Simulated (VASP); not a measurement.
# Sn5GeSe6 (P4/mmm) in VASP: single point with PBE

Aim: the single point of Sn5GeSe6 with PBE.

All numbers are computed with VASP 6.6.1; they aren't measurements. Logs are shortened: lines on timing, memory, paths and dates and some standing lists are left out, and cuts for length are marked.

## (1) The cell of the first run

Symmetry: P4/mmm, No. 123, tetragonal system. The conventional cell has a = 4.245 Å, b = 4.245 Å, c = 18.000 Å, α = 90.00°, β = 90.00°, γ = 90.00°. Within 4.0 Å of Sn (site symmetry 4mm) lie 6 Se at 3.00 to 3.11 Å. Sn (site symmetry 4/mmm) has 6 Se at 3.00 to 3.01 Å within 4.0 Å. Sn (site symmetry 4mm) has 6 Se at 2.92 to 3.06 Å within 3.9 Å. Ge (site symmetry 4/mmm) has 6 Se at 2.86 to 3.00 Å within 3.8 Å. Se (site symmetry 4/mmm) has 6 Sn at 3.00 to 3.03 Å within 4.0 Å. Within 4.0 Å of Se (site symmetry 4mm) lie 6 Sn at 3.00 to 3.06 Å. Within 3.8 Å of Se (site symmetry 4mm) lie 1 Ge at 2.86 Å and 5 Sn at 3.00 to 3.11 Å. Within 3.9 Å of Se (site symmetry 4/mmm) lie 2 Sn at 2.92 Å and 4 Ge at 3.00 Å.

## (2) Single point, PBE

The input, INCAR:

```
SYSTEM = Sn5GeSe6
  PREC = Accurate
  ENCUT = 500
  EDIFF = 1E-6
  ISMEAR = 0
  SIGMA = 0.02
  LREAL = .FALSE.
  LASPH = .TRUE.
  NELM = 120
  ALGO = Normal
  ISIF = 2
  LWAVE = .FALSE.
  LCHARG = .FALSE.
  GGA = PE
  NBANDS = 72
  GGA_COMPAT = .FALSE.
```

The input, KPOINTS:

```
regular mesh
0
G
  8 8 2
  0 0 0
```

The input, POSCAR:

```
Sn5GeSe6
1.0
    4.2453065523      0.0000000000      0.0000000000
    0.0000000000      4.2453065523      0.0000000000
    0.0000000000      0.0000000000     17.9996357893
Sn Ge Se
5 1 6
Direct
    0.0000000000      0.0000000000      0.8314788976
    0.5000000000      0.5000000000      0.0000000000
    0.0000000000      0.0000000000      0.1685211024
    0.5000000000      0.5000000000      0.3375566167
    0.5000000000      0.5000000000      0.6624433833
    0.0000000000      0.0000000000      0.5000000000
    0.0000000000      0.0000000000      0.0000000000
    0.5000000000      0.5000000000      0.1673889396
    0.0000000000      0.0000000000      0.3412954414
    0.5000000000      0.5000000000      0.5000000000
    0.0000000000      0.0000000000      0.6587045586
    0.5000000000      0.5000000000      0.8326110604
```

Potentials or basis: VASP PAW PBE potentials, release 64 (Sn_d, Ge_d, Se).

Run with:

```
> cat potpaw_PBE.64/Sn_d/POTCAR potpaw_PBE.64/Ge_d/POTCAR potpaw_PBE.64/Se/POTCAR > POTCAR
> mpirun -np 1 vasp_std > vasp.out
```

OUTCAR:

```text
SYSTEM = Sn5GeSe6
   PREC = Accurate
   ENCUT = 500
   EDIFF = 1E-6
   ISMEAR = 0
   LREAL = .FALSE.
   LASPH = .TRUE.
   NELM = 120
   ISIF = 2
   GGA = PE

 ion  position               nearest neighbor table
   1  0.000  0.000  0.831-  12 3.00  12 3.00  12 3.00  12 3.00   7 3.03  11 3.11
   2  0.500  0.500  0.000-   7 3.00   7 3.00   7 3.00   7 3.00  12 3.01   8 3.01
   3  0.000  0.000  0.169-   8 3.00   8 3.00   8 3.00   8 3.00   7 3.03   9 3.11
   4  0.500  0.500  0.338-  10 2.92   9 3.00   9 3.00   9 3.00   9 3.00   8 3.06
   5  0.500  0.500  0.662-  10 2.92  11 3.00  11 3.00  11 3.00  11 3.00  12 3.06
   6  0.000  0.000  0.500-   9 2.86  11 2.86
   7  0.000  0.000  0.000-   2 3.00   2 3.00   2 3.00   2 3.00   3 3.03   1 3.03
   8  0.500  0.500  0.167-   3 3.00   3 3.00   3 3.00   3 3.00   2 3.01   4 3.06
   9  0.000  0.000  0.341-   6 2.86   4 3.00   4 3.00   4 3.00   4 3.00   3 3.11
  10  0.500  0.500  0.500-   4 2.92   5 2.92
  11  0.000  0.000  0.659-   6 2.86   5 3.00   5 3.00   5 3.00   5 3.00   1 3.11
  12  0.500  0.500  0.833-   1 3.00   1 3.00   1 3.00   1 3.00   2 3.01   5 3.06

  LATTYP: Found a simple tetragonal cell.
 ALAT       =     4.2453065523
 C/A-ratio  =     4.2398907046

  Lattice vectors:

 A1 = (   4.2453065523,   0.0000000000,   0.0000000000)
 A2 = (   0.0000000000,   4.2453065523,   0.0000000000)
 A3 = (   0.0000000000,   0.0000000000,  17.9996357893)

Analysis of symmetry for initial positions (statically):
=====================================================================
 Subroutine PRICEL returns:
 Original cell was already a primitive cell.

 Routine SETGRP: Setting up the symmetry group for a
 simple tetragonal supercell.

 Subroutine GETGRP returns: Found 16 space group operations
 (whereof 16 operations were pure point group operations)
 out of a pool of 16 trial point group operations.

The static configuration has the point symmetry D_4h.

Analysis of symmetry for dynamics (positions and initial velocities):
=====================================================================
 Subroutine PRICEL returns:
 Original cell was already a primitive cell.

 Routine SETGRP: Setting up the symmetry group for a
 simple tetragonal supercell.

 Subroutine GETGRP returns: Found 16 space group operations
 (whereof 16 operations were pure point group operations)
 out of a pool of 16 trial point group operations.

[... 130 lines left out ...]
   PSTRESS=    0.0 pullay stress
   NELECT =     120.0000    total number of electrons
   NUPDOWN=      -1.0000    fix difference up-down
   EMIN   =  10.00;   EMAX   =-10.00  energy-range for DOS
   EFERMI =   0.00;   METHOD = LEGACY
   ISMEAR =     0;   SIGMA  =   0.02  broadening in eV -4-tet -1-fermi 0-gaus
   EFERMI_NEDOS =   21; number of points for ismear=-14 and -15
   IALGO  =     38    algorithm
   IMIX   =      4    mixing-type and parameters
     AMIX     =   0.40;   BMIX     =  1.00
     AMIX_MAG =   1.60;   BMIX_MAG =  1.00
  volume/ion in A,a.u.               =      27.03       182.43
  Fermi-wavevector in a.u.,A,eV,Ry     =   1.175190  2.220786 18.790609  1.381071
  Thomas-Fermi vector in A             =   2.311574
   LORBIT       =      0    0 simple, 1 ext, 2 COOP (PROOUT), +10 PAW based schemes
   GGA     = PE    functional components
   LHFCALC =     F    Hartree Fock is set to
   AEXX    =    0.0000 exact exchange contribution
   IVDW    =     0    specifies the selected vdW correction
   LEPSILON=     F    determine dielectric tensor
   LRPA    =     F    only Hartree local field effects (RPA)
 non-spin polarized calculation
 Gauss-broadening in eV      SIGMA  =   0.02
  energy-cutoff  :      500.00
  volume of cell :      324.40
 maximum number of plane-waves:      8274
 NGX is ok and might be reduce to    32

 number of electron     120.0000024 magnetization

 Free energy of the ion-electron system (eV)
  ---------------------------------------------------
  ext. energy  EPLUGINS =         0.00000000
  ---------------------------------------------------
  free energy    TOTEN  =       -49.37842711 eV

  energy without entropy =      -49.37842711  energy(sigma->0) =      -49.37842711

 E-fermi :   5.4735     XC(G=0):  -9.5717

 val. band max:        5.3331689785   @ k =   0.5000   0.0000   0.5000
 cond. band min:       5.6031574440   @ k =   0.5000   0.0000   0.5000
 fundamental gap:      0.2699884655
 Fermi energy:         5.4735089001

 k-point     1 :       0.0000    0.0000    0.0000
  band No.  band energies     occupation
      1     -19.9292      2.00000
      2     -19.9271      2.00000
      3     -19.9135      2.00000
      4     -19.9135      2.00000
      5     -19.9133      2.00000
      6     -16.3863      2.00000
[... 1789 lines left out ...]
     71       7.9070      0.00000
     72       8.0568      0.00000

 [... further k-points ...]

------------------------ aborting loop because EDIFF is reached ----------------------------------------

  FORCE on cell =-STRESS in cart. coord.  units (eV):
  Direction    XX          YY          ZZ          XY          YZ          ZX
  --------------------------------------------------------------------------------------
  -------------------------------------------------------------------------------------
  Total       -0.0957556     -0.0957556     -0.0400308      0.0000000      0.0000000      0.0000000
  in kB       -0.4729257     -0.4729257     -0.1977073      0.0000000      0.0000000      0.0000000
  external PRESSURE =      -0.3811862 kB  Pullay stress =       0.0000000 kB

 VOLUME and BASIS-vectors are now :
 -----------------------------------------------------------------------------
  energy-cutoff  :      500.00
  volume of cell :      324.40
      direct lattice vectors                 reciprocal lattice vectors
     4.245306552  0.000000000  0.000000000     0.235554250  0.000000000  0.000000000
     0.000000000  4.245306552  0.000000000     0.000000000  0.235554250  0.000000000
     0.000000000  0.000000000 17.999635789     0.000000000  0.000000000  0.055556680

 POSITION                                       TOTAL-FORCE (eV/Angst)
 -----------------------------------------------------------------------------------
      0.00000      0.00000     14.96632         0.000000      0.000000      0.004122
      2.12265      2.12265      0.00000         0.000000      0.000000      0.000000
      0.00000      0.00000      3.03332         0.000000      0.000000     -0.004122
      2.12265      2.12265      6.07590        -0.000000     -0.000000      0.004129
      2.12265      2.12265     11.92374        -0.000000     -0.000000     -0.004129
      0.00000      0.00000      8.99982         0.000000      0.000000      0.000000
      0.00000      0.00000      0.00000         0.000000      0.000000      0.000000
      2.12265      2.12265      3.01294         0.000000      0.000000     -0.005763
      0.00000      0.00000      6.14319         0.000000      0.000000      0.001758
      2.12265      2.12265      8.99982         0.000000      0.000000      0.000000
      0.00000      0.00000     11.85644         0.000000      0.000000     -0.001758
      2.12265      2.12265     14.98670        -0.000000     -0.000000      0.005763
 -----------------------------------------------------------------------------------
    total drift:                                0.000000     -0.000000      0.000000

  FREE ENERGIE OF THE ION-ELECTRON SYSTEM (eV)
  ---------------------------------------------------
  free  energy   TOTEN  =       -49.3784271080 eV

  energy  without entropy=      -49.3784271080  energy(sigma->0) =      -49.37842711
```

It took 25 min on 1 thread of Oxide Virtual Turin-like, shared host; peak memory 0.66 GiB.

What came out:

- Free energy: -49.3784 eV
- Pressure: 0.0 GPa
- Largest force: 0.006 eV/Å
- Band gap on the k mesh: 0.27 eV

Forces on the atoms (eV/Å):
```
Sn   0.000  0.000  0.004
Sn   0.000  0.000  0.000
Sn   0.000  0.000 -0.004
Sn   0.000  0.000  0.004
Sn   0.000  0.000 -0.004
Ge   0.000  0.000  0.000
Se   0.000  0.000  0.000
Se   0.000  0.000 -0.006
Se   0.000  0.000  0.002
Se   0.000  0.000  0.000
Se   0.000  0.000 -0.002
Se   0.000  0.000  0.006
```

Caveat: spin-orbit coupling is left out, which moves the levels of the heavy elements.
